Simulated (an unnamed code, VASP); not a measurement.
## CdS in VASP and in the unnamed code

```
CELL_PARAMETERS angstrom
0.00000 2.92648 2.92648
2.92648 0.00000 2.92648
2.92648 2.92648 0.00000
ATOMIC_POSITIONS crystal
Cd 0.00000 0.00000 0.00000
S 0.25000 0.25000 0.25000
```

Alike in both runs: functional PBE; dispersion D3(BJ); k mesh 8 × 8 × 8; occupations gaussian, width 0.02 eV; no spin polarisation.

The unnamed code relaxed the structure, and its values are those at the end. VASP's run is a single point on that final structure, the one shown.

|  | VASP | unnamed code |
| --- | --- | --- |
| version | VASP 6.6.1 | unnamed code |
| potentials or method | VASP PAW PBE potentials, release 64 (Cd, S) | scalar-relativistic, plane waves, PAW |
| plane-wave cutoff (eV) | 500 | 420 |
| valence electrons in the cell | 18 | 26 |

VASP gave:

| Quantity | Value |
| --- | --- |
| gap on the k mesh at the Fermi level (eV) | 1.13 |
| least direct gap on the mesh (eV) | 1.13 |
| pressure (GPa) | 0.3 |

Problem. Which values does the unnamed code return?

Solution. gap on the k mesh at the Fermi level (eV): 1.12; least direct gap on the mesh (eV): 1.12; pressure (GPa): 0.0.

VASP's potentials hold 18 valence electrons a cell and the unnamed code's 26, so a difference there can come from the potentials and not from the codes.

Time and hardware:

- unnamed code: 1.8 s of wall time on 4 threads of an Intel Xeon 6975P-C (Granite Rapids), started by `dft run input.yaml --threads 4 --pin off --max-ram 10240MiB --backend cpu --events-out ev --progress --plain --runs-dir out`.

Each run was timed once on a host shared with other jobs, which can slow it. The unnamed code's time covers its whole relaxation, of 3 steps. The unnamed code was a development build.
